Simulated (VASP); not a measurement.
# WSe2 (Amm2) in VASP: a series of runs

Runs on WSe2. Level: PBE+D3(BJ). Tasks: single point.

All numbers are computed with VASP 6.6.1; they aren't measurements. Logs are shortened: lines on timing, memory, paths and dates and some standing lists are left out, and cuts for length are marked.

### Step 1. The cell of the first run

Symmetry: Amm2, No. 38, orthorhombic system. The conventional cell has a = 7.169 Å, b = 3.733 Å, c = 4.761 Å, α = 90.00°, β = 90.00°, γ = 90.00°. Within 3.1 Å of W (site symmetry mm2) lie 6 Se at 2.34 to 2.66 Å and 4 W at 3.03 Å. Se (site symmetry m) has 3 W at 2.34 to 2.66 Å and 4 Se at 3.03 Å within 3.1 Å.

### Step 2. Single point, PBE+D3(BJ)

Contents of INCAR:

```
SYSTEM = WSe2
  PREC = Accurate
  ENCUT = 520
  EDIFF = 1E-7
  ISMEAR = 0
  SIGMA = 0.05
  LREAL = .False.
  LASPH = .True.
  NELM = 80
  ALGO = Normal
  ISIF = 2
  LWAVE = .False.
  LCHARG = .False.
  GGA = PE
  IVDW = 12
  NBANDS = 20
```

Contents of KPOINTS:

```
Automatic mesh
0
Gamma
  9 9 4
  0 0 0
```

Contents of POSCAR:

```
WSe2
1.0
    3.7326331366      0.0000000000      0.0000000000
   -1.8663165683      2.3806496985      0.0000000000
    0.0000000000      0.0000000000      7.1688500340
W Se
1 2
Direct
    0.0000000000      0.0000000000      0.0000000000
    0.3333333333      0.6666666667      0.2405528385
    0.3333333333      0.6666666667      0.7594471615
```

Potentials or basis: VASP PAW PBE potentials, release 64 (W_sv, Se).

The run is started by

```console
$ cat potpaw_PBE.64/W_sv/POTCAR potpaw_PBE.64/Se/POTCAR > POTCAR
$ mpirun -np 1 vasp_std > vasp.out
```

OUTCAR:

```text
SYSTEM = WSe2
   PREC = Accurate
   ENCUT = 520
   EDIFF = 1E-7
   ISMEAR = 0
   LREAL = .False.
   LASPH = .True.
   NELM = 80
   ISIF = 2
   GGA = PE
   IVDW = 12
 IVDW          = 12

 ion  position               nearest neighbor table
   1  0.000  0.000  0.000-   2 2.34   3 2.34   2 2.66   3 2.66   2 2.66   3 2.66
   2  0.333  0.667  0.241-   1 2.34   1 2.66   1 2.66
   3  0.333  0.667  0.759-   1 2.34   1 2.66   1 2.66

  Warning from LATTYP: Monoclinic adjustment (A1->A3, A2->A1, A3->A2)!
  LATTYP: Found a base centered orthorhombic cell.
 ALAT       =     3.7326331366
 B/A-ratio  =     1.2755872926
 C/A-ratio  =     1.9205878991

  Lattice vectors:

 A1 = (   1.8663165683,  -2.3806496985,   0.0000000000)
 A2 = (   1.8663165683,   2.3806496985,   0.0000000000)
 A3 = (   0.0000000000,   0.0000000000,   7.1688500340)

Analysis of symmetry for initial positions (statically):
=====================================================================
 Subroutine PRICEL returns:
 Original cell was already a primitive cell.

 Routine SETGRP: Setting up the symmetry group for a
 base centered orthorhombic supercell.

 Subroutine GETGRP returns: Found  4 space group operations
 (whereof  4 operations were pure point group operations)
 out of a pool of  8 trial point group operations.

The static configuration has the point symmetry C_2v.

Analysis of symmetry for dynamics (positions and initial velocities):
=====================================================================
 Subroutine PRICEL returns:
 Original cell was already a primitive cell.

 Routine SETGRP: Setting up the symmetry group for a
 base centered orthorhombic supercell.

 Subroutine GETGRP returns: Found  4 space group operations
 (whereof  4 operations were pure point group operations)
 out of a pool of  8 trial point group operations.

The dynamic configuration has the point symmetry C_2v.

 Subroutine INISYM returns: Found  4 space group operations
 (whereof  4 operations are pure point group operations),
 and found     1 'primitive' translations

----------------------------------------------------------------------------------------

                                     Primitive cell

  volume of cell :      63.7031

  direct lattice vectors                    reciprocal lattice vectors
     3.732633137  0.000000000  0.000000000     0.267907390  0.210026700  0.000000000
    -1.866316568  2.380649699  0.000000000     0.000000000  0.420053400  0.000000000
     0.000000000  0.000000000  7.168850034     0.000000000  0.000000000  0.139492387

  length of vectors
     3.732633137  3.025000912  7.168850034     0.340419718  0.420053400  0.139492387

  position of ions in fractional coordinates (direct lattice)
     0.000000000  0.000000000  0.000000000
     0.333333333  0.666666667  0.240552839
     0.333333333  0.666666667  0.759447161

  ion indices of the primitive-cell ions
   primitive index   ion index
                 1           1
                 2           2
                 3           3

----------------------------------------------------------------------------------------

 KPOINTS: Automatic mesh

Automatic generation of k-mesh.
 Grid dimensions read from file:
 generate k-points for:    9    9    4

 Generating k-lattice:

  Cartesian coordinates                     Fractional coordinates (reciprocal lattice)
     0.029767488  0.023336300  0.000000000     0.111111111  0.000000000  0.000000000
     0.000000000  0.046672600  0.000000000     0.000000000  0.111111111  0.000000000
     0.000000000  0.000000000  0.034873097     0.000000000  0.000000000  0.250000000

  Length of vectors
     0.037824413  0.046672600  0.034873097

  Shift w.r.t. Gamma in fractional coordinates (k-lattice)
     0.000000000  0.000000000  0.000000000

 Subroutine IBZKPT returns following result:
 ===========================================

 Found     75 irreducible k-points:

 Following reciprocal coordinates:
            Coordinates               Weight
  0.000000  0.000000  0.000000      1.000000
  0.111111 -0.000000  0.000000      4.000000
  0.222222 -0.000000  0.000000      4.000000
  0.333333 -0.000000  0.000000      4.000000
  0.444444 -0.000000  0.000000      4.000000
  0.000000  0.111111  0.000000      2.000000
[... 16 lines left out ...]
  0.333333  0.333333  0.000000      2.000000
  0.000000  0.444444  0.000000      2.000000
 [... further k-points ...]
   k-points           NKPTS =     75   k-points in BZ     NKDIM =     75   number of bands    NBANDS=     20
   number of dos      NEDOS =    301   number of ions     NIONS =      3
   total plane-waves  NPLWV =  36288
   dimension x,y,z NGX =    28 NGY =   24 NGZ =   54
   dimension x,y,z NGXF=    56 NGYF=   48 NGZF=  108
   ions per type =               1   2
   NGX,Y,Z   is equivalent  to a cutoff of  12.47, 13.19, 12.52 a.u.
   NGXF,Y,Z  is equivalent  to a cutoff of  24.94, 26.38, 25.05 a.u.
 SYSTEM =  WSe2
   PREC   = accura    normal or accurate (medium, high low for compatibility)
   ISTART =      0    job   : 0-new  1-cont  2-samecut
   ICHARG =      2    charge: 1-file 2-atom 10-const
   ISPIN  =      1    spin polarized calculation?
   LNONCOLLINEAR =      F non collinear calculations
   LSORBIT =      F    spin-orbit coupling
   LASPH  =      T    aspherical Exc in radial PAW
   ENCUT  =  520.0 eV  38.22 Ry    6.18 a.u.   6.94  5.62 13.33*2*pi/ulx,y,z
   NELM   =     80;   NELMIN=  2; NELMDL= -5     # of ELM steps
   EDIFF  = 0.1E-06   stopping-criterion for ELM
   LREAL  =      F    real-space projection
   EDIFFG = 0.1E-05   stopping-criterion for IOM
   NSW    =      0    number of steps for IOM
   IBRION =     -1    ionic relax: 0-MD 1-quasi-New 2-CG
   NFREE  =      0    steps in history (QN), initial steepest desc. (CG)
   ISIF   =      2    stress and relaxation
   ISYM   =      2    0-nonsym 1-usesym 2-fastsym
   POTIM  = 0.5000    time-step for ionic-motion
   TEBEG  =    0.0;   TEEND  =   0.0 temperature during run
   PSTRESS=    0.0 pullay stress
   NELECT =      26.0000    total number of electrons
   NUPDOWN=      -1.0000    fix difference up-down
   EMIN   =  10.00;   EMAX   =-10.00  energy-range for DOS
   EFERMI =   0.00;   METHOD = LEGACY
   ISMEAR =     0;   SIGMA  =   0.05  broadening in eV -4-tet -1-fermi 0-gaus
   EFERMI_NEDOS =   21; number of points for ismear=-14 and -15
   IALGO  =     38    algorithm
   IMIX   =      4    mixing-type and parameters
     AMIX     =   0.40;   BMIX     =  1.00
     AMIX_MAG =   1.60;   BMIX_MAG =  1.00
  volume/ion in A,a.u.               =      21.23       143.30
  Fermi-wavevector in a.u.,A,eV,Ry     =   1.214356  2.294799 20.063958  1.474659
  Thomas-Fermi vector in A             =   2.349778
   LORBIT       =      0    0 simple, 1 ext, 2 COOP (PROOUT), +10 PAW based schemes
   GGA     = PE    functional components
   LHFCALC =     F    Hartree Fock is set to
   AEXX    =    0.0000 exact exchange contribution
   IVDW    =    12    specifies the selected vdW correction
   LEPSILON=     F    determine dielectric tensor
   LRPA    =     F    only Hartree local field effects (RPA)
 non-spin polarized calculation
 Gauss-broadening in eV      SIGMA  =   0.05
  energy-cutoff  :      520.00
  volume of cell :       63.70
 maximum number of plane-waves:      1732
   NGX = 13   NGY = 11   NGZ = 27

 number of electron      25.9999996 magnetization

 Free energy of the ion-electron system (eV)
  ---------------------------------------------------
  ext. energy  EPLUGINS =         0.00000000
  ---------------------------------------------------
  free energy    TOTEN  =       -20.11636005 eV

  energy without entropy =      -20.11636005  energy(sigma->0) =      -20.11636005

 E-fermi :   6.4411     XC(G=0): -10.3030

 val. band max:        6.2713811596   @ k =   0.0000   0.0000   0.5000
 cond. band min:       6.6205420382   @ k =  -0.3333   0.1111   0.0000
 fundamental gap:      0.3491608786
 Fermi energy:         6.4410504132

 k-point     1 :       0.0000    0.0000    0.0000
  band No.  band energies     occupation
      1     -68.1281      2.00000
      2     -32.5745      2.00000
      3     -32.2589      2.00000
      4     -32.0876      2.00000
      5      -9.6634      2.00000
      6      -8.4553      2.00000
[... 12 lines left out ...]
     19      13.3531      0.00000
     20      14.0022      0.00000

 k-point     2 :       0.1111   -0.0000    0.0000
  band No.  band energies     occupation
      1     -68.1261      2.00000
      2     -32.5679      2.00000
      3     -32.2809      2.00000
      4     -32.1097      2.00000
      5      -9.4851      2.00000
      6      -8.3563      2.00000
[... 12 lines left out ...]
     19      13.5551      0.00000
     20      14.7553      0.00000

 k-point     3 :       0.2222   -0.0000    0.0000
  band No.  band energies     occupation
      1     -68.1209      2.00000
      2     -32.5511      2.00000
      3     -32.3615      2.00000
      4     -32.1393      2.00000
      5      -8.9888      2.00000
      6      -8.0854      2.00000
[... 12 lines left out ...]
     19      13.2307      0.00000
     20      15.0539      0.00000

 k-point     4 :       0.3333   -0.0000    0.0000
  band No.  band energies     occupation
      1     -68.1150      2.00000
      2     -32.5319      2.00000
      3     -32.4743      2.00000
      4     -32.1492      2.00000
      5      -8.3073      2.00000
      6      -7.7318      2.00000
[... 429 lines left out ...]
 k-point    23 :       0.3333    0.3333    0.0000
  band No.  band energies     occupation
      1     -68.1024      2.00000
      2     -32.4943      2.00000
      3     -32.4643      2.00000
      4     -32.4053      2.00000
      5      -7.0488      2.00000
      6      -6.8947      2.00000
[... 12 lines left out ...]
     19      12.5495      0.00000
     20      14.3035      0.00000

 k-point    24 :       0.0000    0.4444    0.0000
  band No.  band energies     occupation
      1     -68.0956      2.00000
      2     -32.5034      2.00000
      3     -32.4785      2.00000
      4     -32.4766      2.00000
      5      -6.6430      2.00000
      6      -6.4842      2.00000
[... 12 lines left out ...]
     19      12.1558      0.00000
     20      12.2672      0.00000

 [... further k-points ...]

------------------------ aborting loop because EDIFF is reached ----------------------------------------

 Edisp (eV)   -1.32876

 E8    (eV) :    -0.5929

  FORCE on cell =-STRESS in cart. coord.  units (eV):
  Direction    XX          YY          ZZ          XY          YZ          ZX
  --------------------------------------------------------------------------------------
  -------------------------------------------------------------------------------------
  Total      -1.54490    12.18917     0.21021     0.00000     0.00000     0.00000
  in kB     -38.85544   306.56622     5.28705     0.00000     0.00000     0.00000
  external pressure =       91.00 kB  Pullay stress =        0.00 kB

 VOLUME and BASIS-vectors are now :
 -----------------------------------------------------------------------------
  energy-cutoff  :      520.00
  volume of cell :       63.70
      direct lattice vectors                 reciprocal lattice vectors
     3.732633137  0.000000000  0.000000000     0.267907390  0.210026700  0.000000000
    -1.866316568  2.380649699  0.000000000     0.000000000  0.420053400  0.000000000
     0.000000000  0.000000000  7.168850034     0.000000000  0.000000000  0.139492387

 POSITION                                       TOTAL-FORCE (eV/Angst)
 -----------------------------------------------------------------------------------
      0.00000      0.00000      0.00000         0.000000     -3.438289      0.000000
     -0.00000      1.58710      1.72449        -0.000000      1.719144      0.156063
     -0.00000      1.58710      5.44436        -0.000000      1.719144     -0.156063
 -----------------------------------------------------------------------------------
    total drift:                               -0.000002     -0.000014      0.000000

  FREE ENERGIE OF THE ION-ELECTRON SYSTEM (eV)
  ---------------------------------------------------
  free  energy   TOTEN  =       -21.4451163576 eV

  energy  without entropy=      -21.4451163558  energy(sigma->0) =      -21.44511636
```

Wall time 66 s (1 thread of AMD EPYC 7R13 (Zen 3), shared host); peak memory 0.22 GiB.

What came out:

```
Free energy                : -21.4451 eV
Pressure                   : 9.1 GPa
Largest force              : 3.438 eV/Å
Band gap on the k mesh     : 0.35 eV (least direct gap 0.59 eV)
Dispersion energy per atom : -0.443 eV
```

Forces in eV/Å, atoms in the order of the input:
```
W    0.000 -3.438  0.000
Se   0.000  1.719  0.156
Se   0.000  1.719 -0.156
```

Caveat: the cell differs from its parent crystal (strain +e along x and -e along y +0.1500, strain +e along z and -e/2 along x and y +0.0233); the stress differs along the axes, from -4 to 31 GPa; spin-orbit coupling is left out, which moves the levels of the heavy elements; forces of over 1 eV/Å act on the atoms, so gaps and moduli don't describe the material at rest.

(Part 1 of 2 ends here.)

The gap in the log of VASP goes by the Fermi energy; the results here count the filled bands.